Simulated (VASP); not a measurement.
# SiGeC in VASP: a series of runs

The runs below take SiGeC through single point, with PBE+D3(BJ).

Program: VASP 6.6.1. These are calculated values, not measurements. Logs are shortened: lines on timing, memory, paths and dates and some standing lists are left out, and cuts for length are marked.

### 1 The cell of the first run

The cell holds a slab with vacuum, 3 atoms: a = 3.921 Å, b = 3.921 Å, c = 16.088 Å, α = 90.00°, β = 90.00°, γ = 120.00°.

### 2 Single point, PBE+D3(BJ), collinear spin

File INCAR:

```
PREC = Accurate
ENCUT = 520
EDIFF = 1E-6
ISMEAR = 0
SIGMA = 0.1
LREAL = F
LASPH = T
NELM = 200
ALGO = Normal
ISIF = 2
LWAVE = F
LCHARG = F
ISPIN = 2
MAGMOM = 0 0 2
LORBIT = 11
LDIPOL = T
IDIPOL = 3
DIPOL = 0.5 0.5 0.300
GGA = PE
IVDW = 12
NBANDS = 22
GGA_COMPAT = F
NELMDL = -8
```

File KPOINTS:

```
Automatic mesh
0
Gamma
  9 9 1
```

File POSCAR:

```
SiGeC
1.0
    3.9206517267      0.0000000000      0.0000000000
   -1.9603258633      3.3953839947      0.0000000000
    0.0000000000      0.0000000000     16.0880094219
Si Ge C
1 1 1
Direct
    0.3333333333      0.6666666667      0.2851819204
    0.6666666667      0.3333333333      0.2486323755
    0.5000000000      1.0000000000      0.3671653621
```

Potentials or basis: VASP PAW PBE potentials, release 64 (Si, Ge_d, C).

Command:

```
> cat potpaw_PBE.64/Si/POTCAR potpaw_PBE.64/Ge_d/POTCAR potpaw_PBE.64/C/POTCAR > POTCAR
> mpirun -np 1 vasp_std > vasp.out
```

OUTCAR:

```text
PREC = Accurate
   ENCUT = 520
   EDIFF = 1E-6
   ISMEAR = 0
   LREAL = F
   LASPH = T
   NELM = 200
   ISIF = 2
   ISPIN = 2
   LORBIT = 11
   GGA = PE
   IVDW = 12
   NELMDL = -8
 IVDW          = 12

 ion  position               nearest neighbor table
   1  0.333  0.667  0.285-   3 1.74   2 2.34   2 2.34   2 2.34
   2  0.667  0.333  0.249-   3 2.22   1 2.34   1 2.34   1 2.34
   3  0.500  0.000  0.367-   1 1.74   2 2.22

  LATTYP: Found a hexagonal cell.
 ALAT       =     3.9206517267
 C/A-ratio  =     4.1034018177

  Lattice vectors:

 A1 = (   3.9206517267,   0.0000000000,   0.0000000000)
 A2 = (  -1.9603258633,   3.3953839947,   0.0000000000)
 A3 = (   0.0000000000,   0.0000000000,  16.0880094219)

Analysis of symmetry for initial positions (statically):
=====================================================================
 Subroutine PRICEL returns:
 Original cell was already a primitive cell.

 Routine SETGRP: Setting up the symmetry group for a
 hexagonal supercell.

 Subroutine GETGRP returns: Found  2 space group operations
 (whereof  2 operations were pure point group operations)
 out of a pool of 24 trial point group operations.

The static configuration has the point symmetry C_1h.

Analysis of symmetry for dynamics (positions and initial velocities):
=====================================================================
 Subroutine PRICEL returns:
 Original cell was already a primitive cell.

 Routine SETGRP: Setting up the symmetry group for a
 hexagonal supercell.

 Subroutine GETGRP returns: Found  2 space group operations
 (whereof  2 operations were pure point group operations)
 out of a pool of 24 trial point group operations.

The dynamic configuration has the point symmetry C_1h.

Analysis of structural, dynamic, and magnetic symmetry:
=====================================================================
 Subroutine PRICEL returns:
 Original cell was already a primitive cell.

 Routine SETGRP: Setting up the symmetry group for a
 hexagonal supercell.

 Subroutine GETGRP returns: Found  2 space group operations
 (whereof  2 operations were pure point group operations)
 out of a pool of 24 trial point group operations.

The overall configuration has the point symmetry C_1h.

 Subroutine INISYM returns: Found  2 space group operations
 (whereof  2 operations are pure point group operations),
 and found     1 'primitive' translations

----------------------------------------------------------------------------------------

                                     Primitive cell

  volume of cell :     214.1655

  direct lattice vectors                    reciprocal lattice vectors
     3.920651727  0.000000000  0.000000000     0.255059635  0.147258749  0.000000000
    -1.960325863  3.395383995  0.000000000     0.000000000  0.294517498  0.000000000
     0.000000000  0.000000000 16.088009422     0.000000000  0.000000000  0.062158094

  length of vectors
     3.920651727  3.920651727 16.088009422     0.294517498  0.294517498  0.062158094

  position of ions in fractional coordinates (direct lattice)
     0.333333333  0.666666667  0.285181920
     0.666666667  0.333333333  0.248632376
     0.500000000  0.000000000  0.367165362

  ion indices of the primitive-cell ions
   primitive index   ion index
                 1           1
                 2           2
                 3           3

----------------------------------------------------------------------------------------

 KPOINTS: Automatic mesh

Automatic generation of k-mesh.
 Grid dimensions read from file:
 generate k-points for:    9    9    1

 Generating k-lattice:

  Cartesian coordinates                     Fractional coordinates (reciprocal lattice)
     0.028339959  0.016362083  0.000000000     0.111111111  0.000000000  0.000000000
     0.000000000  0.032724166  0.000000000     0.000000000  0.111111111  0.000000000
     0.000000000  0.000000000  0.062158094     0.000000000  0.000000000  1.000000000

  Length of vectors
     0.032724166  0.032724166  0.062158094

  Shift w.r.t. Gamma in fractional coordinates (k-lattice)
     0.000000000  0.000000000  0.000000000

 Subroutine IBZKPT returns following result:
 ===========================================

 Found     25 irreducible k-points:

 Following reciprocal coordinates:
            Coordinates               Weight
  0.000000  0.000000  0.000000      1.000000
  0.111111  0.000000  0.000000      4.000000
  0.000000  0.111111  0.000000      2.000000
  0.222222  0.000000  0.000000      4.000000
  0.000000  0.222222  0.000000      2.000000
  0.333333  0.000000  0.000000      4.000000
[... 16 lines left out ...]
 -0.222222 -0.444444  0.000000      4.000000
  0.444444  0.333333  0.000000      4.000000
   k-points           NKPTS =     25   k-points in BZ     NKDIM =     25   number of bands    NBANDS=     22
   number of dos      NEDOS =    301   number of ions     NIONS =      3
   total plane-waves  NPLWV = 108000
   dimension x,y,z NGX =    30 NGY =   30 NGZ =  120
   dimension x,y,z NGXF=    60 NGYF=   60 NGZF=  240
   ions per type =               1   1   1
   NGX,Y,Z   is equivalent  to a cutoff of  12.72, 12.72, 12.40 a.u.
   NGXF,Y,Z  is equivalent  to a cutoff of  25.44, 25.44, 24.80 a.u.
 SYSTEM =  unknown system
   PREC   = accura    normal or accurate (medium, high low for compatibility)
   ISTART =      0    job   : 0-new  1-cont  2-samecut
   ICHARG =      2    charge: 1-file 2-atom 10-const
   ISPIN  =      2    spin polarized calculation?
   LNONCOLLINEAR =      F non collinear calculations
   LSORBIT =      F    spin-orbit coupling
   LASPH  =      T    aspherical Exc in radial PAW
   ENCUT  =  520.0 eV  38.22 Ry    6.18 a.u.   7.29  7.29 29.91*2*pi/ulx,y,z
   NELM   =    200;   NELMIN=  2; NELMDL= -8     # of ELM steps
   EDIFF  = 0.1E-05   stopping-criterion for ELM
   LREAL  =      F    real-space projection
   EDIFFG = 0.1E-04   stopping-criterion for IOM
   NSW    =      0    number of steps for IOM
   IBRION =     -1    ionic relax: 0-MD 1-quasi-New 2-CG
   NFREE  =      0    steps in history (QN), initial steepest desc. (CG)
   ISIF   =      2    stress and relaxation
   ISYM   =      2    0-nonsym 1-usesym 2-fastsym
   POTIM  = 0.5000    time-step for ionic-motion
   TEBEG  =    0.0;   TEEND  =   0.0 temperature during run
   PSTRESS=    0.0 pullay stress
   NELECT =      22.0000    total number of electrons
   NUPDOWN=      -1.0000    fix difference up-down
   EMIN   =  10.00;   EMAX   =-10.00  energy-range for DOS
   EFERMI =   0.00;   METHOD = LEGACY
   ISMEAR =     0;   SIGMA  =   0.10  broadening in eV -4-tet -1-fermi 0-gaus
   EFERMI_NEDOS =   21; number of points for ismear=-14 and -15
   IALGO  =     38    algorithm
   IMIX   =      4    mixing-type and parameters
     AMIX     =   0.40;   BMIX     =  1.00
     AMIX_MAG =   1.60;   BMIX_MAG =  1.00
  volume/ion in A,a.u.               =      71.39       481.75
  Fermi-wavevector in a.u.,A,eV,Ry     =   0.766713  1.448877  7.998159  0.587848
  Thomas-Fermi vector in A             =   1.867111
   LORBIT       =     11    0 simple, 1 ext, 2 COOP (PROOUT), +10 PAW based schemes
   GGA     = PE    functional components
   LHFCALC =     F    Hartree Fock is set to
   AEXX    =    0.0000 exact exchange contribution
   IVDW    =    12    specifies the selected vdW correction
   LEPSILON=     F    determine dielectric tensor
   LRPA    =     F    only Hartree local field effects (RPA)
 spin polarized calculation
 Gauss-broadening in eV      SIGMA  =   0.10
  energy-cutoff  :      520.00
  volume of cell :      214.17
 maximum number of plane-waves:      5849
 NGX is ok and might be reduce to    30
   NGX = 15   NGY = 15   NGZ = 59

 number of electron      22.0000006 magnetization       0.4685508

 dipolmoment           0.000000      0.000000      0.163443 electrons x Angstroem

 Free energy of the ion-electron system (eV)
  ---------------------------------------------------
  ext. energy  EPLUGINS =         0.00000000
  ---------------------------------------------------
  free energy    TOTEN  =       -13.45681230 eV

  energy without entropy =      -13.44791844  energy(sigma->0) =      -13.45236537

 E-fermi :  -3.2042     XC(G=0):  -3.2217

 val. band max:       -3.2228555526   @ k =   0.2222   0.1111   0.0000
 cond. band min:      -3.1495700887   @ k =   0.1111   0.0000   0.0000
 fundamental gap:      0.0732854639
 Fermi energy:        -3.2041544363

 spin component 1

 k-point     1 :       0.0000    0.0000    0.0000
  band No.  band energies     occupation
      1     -27.5087      1.00000
      2     -27.4962      1.00000
      3     -27.4781      1.00000
      4     -27.4717      1.00000
      5     -27.4361      1.00000
      6     -16.2197      1.00000
[... 574 lines left out ...]
      6     -14.9916      1.00000
[... 14 lines left out ...]
     21       5.8541      0.00000
     22       6.3146      0.00000

 [... further k-points ...]

 spin component 2

 k-point     1 :       0.0000    0.0000    0.0000
  band No.  band energies     occupation
      1     -27.4967      1.00000
      2     -27.4942      1.00000
      3     -27.4597      1.00000
      4     -27.4554      1.00000
      5     -27.4314      1.00000
      6     -16.0819      1.00000
[... 574 lines left out ...]
      6     -14.7967      1.00000
[... 14 lines left out ...]
     21       5.9125      0.00000
     22       6.4225      0.00000

 [... further k-points ...]

------------------------ aborting loop because EDIFF is reached ----------------------------------------

 vacuum level on the upper side and lower side of the slab       (xc-potential included)         1.072        -1.076

 Edisp (eV)   -0.40863

 E8    (eV) :    -0.1752

  FORCE on cell =-STRESS in cart. coord.  units (eV):
  Direction    XX          YY          ZZ          XY          YZ          ZX
  --------------------------------------------------------------------------------------
  -------------------------------------------------------------------------------------
  Total       1.08965     4.93512    -0.07651     0.00000     2.03591     0.00000
  in kB       8.15170    36.91972    -0.57237     0.00000    15.23069     0.00000
  external pressure =       14.83 kB  Pullay stress =        0.00 kB

 VOLUME and BASIS-vectors are now :
 -----------------------------------------------------------------------------
  energy-cutoff  :      520.00
  volume of cell :      214.17
      direct lattice vectors                 reciprocal lattice vectors
     3.920651727  0.000000000  0.000000000     0.255059635  0.147258749  0.000000000
    -1.960325863  3.395383995  0.000000000     0.000000000  0.294517498  0.000000000
     0.000000000  0.000000000 16.088009422     0.000000000  0.000000000  0.062158094

 POSITION                                       TOTAL-FORCE (eV/Angst)
 -----------------------------------------------------------------------------------
     -0.00000      2.26359      4.58801        -0.000000     -1.767092     -0.198998
      1.96033      1.13179      4.00000         0.000000      0.154749      0.171744
      1.96033      0.00000      5.90696         0.000000      1.612343      0.027254
 -----------------------------------------------------------------------------------
    total drift:                               -0.000001      0.000041     -0.002947

  FREE ENERGIE OF THE ION-ELECTRON SYSTEM (eV)
  ---------------------------------------------------
  free  energy   TOTEN  =       -13.8654454366 eV

  energy  without entropy=      -13.8565515751  energy(sigma->0) =      -13.86099851

 vacuum level on the upper side and lower side of the slab         3.587         1.366

 total charge

# of ion       s       p       d       tot
------------------------------------------
    1        0.792   0.956   0.000   1.748
    2        1.166   1.250  10.042  12.458
    3        0.984   1.224   0.000   2.209
--------------------------------------------------
tot          2.943   3.430  10.042  16.414

 magnetization (x)

# of ion       s       p       d       tot
------------------------------------------
    1       -0.003   0.020   0.000   0.017
    2        0.003   0.049   0.002   0.054
    3        0.020   0.154   0.000   0.174
--------------------------------------------------
tot          0.020   0.223   0.002   0.245
```

It took 9.5 min on 1 thread of Oxide Virtual Turin-like, shared host; peak memory 0.48 GiB.

Results:

| Item | Value |
| --- | --- |
| Free energy | -13.8654 eV |
| Largest force | 1.778 eV/Å |
| Net moment | 0.47 μB per cell |
| Site moments | Si +0.02; Ge +0.05; C +0.17 μB |
| Valence electrons inside the program's atomic spheres | Si 1.75; Ge 12.46; C 2.21 |
| Dispersion energy per atom | -0.136 eV |

Forces on the atoms (eV/Å):
```
Si   0.000 -1.767 -0.199
Ge   0.000  0.155  0.172
C    0.000  1.612  0.027
```

Levels at points of the mesh, in eV from the Fermi level:
Spin up:
| k point | band 8 | band 9 | band 10 | band 11 | band 12 | band 13 | band 14 | band 15 |
| --- | --- | --- | --- | --- | --- | --- | --- | --- |
| (0.00, 0.00, 0.00) | -2.23 | -1.96 | -1.29 | -0.88 | -0.20 | 2.20 | 3.54 | 3.63 |
Spin down:
| k point | band 7 | band 8 | band 9 | band 10 | band 11 | band 12 | band 13 | band 14 | band 15 | band 16 |
| --- | --- | --- | --- | --- | --- | --- | --- | --- | --- | --- |
| (0.00, 0.00, 0.00) | -7.96 | -2.00 | -1.62 | -0.96 | -0.85 | -0.06 | 2.39 | 3.63 | 3.78 | 4.77 |

Caveat: a moment this small can come from the mesh or the smearing.

(Continued in part 2 of 2.)
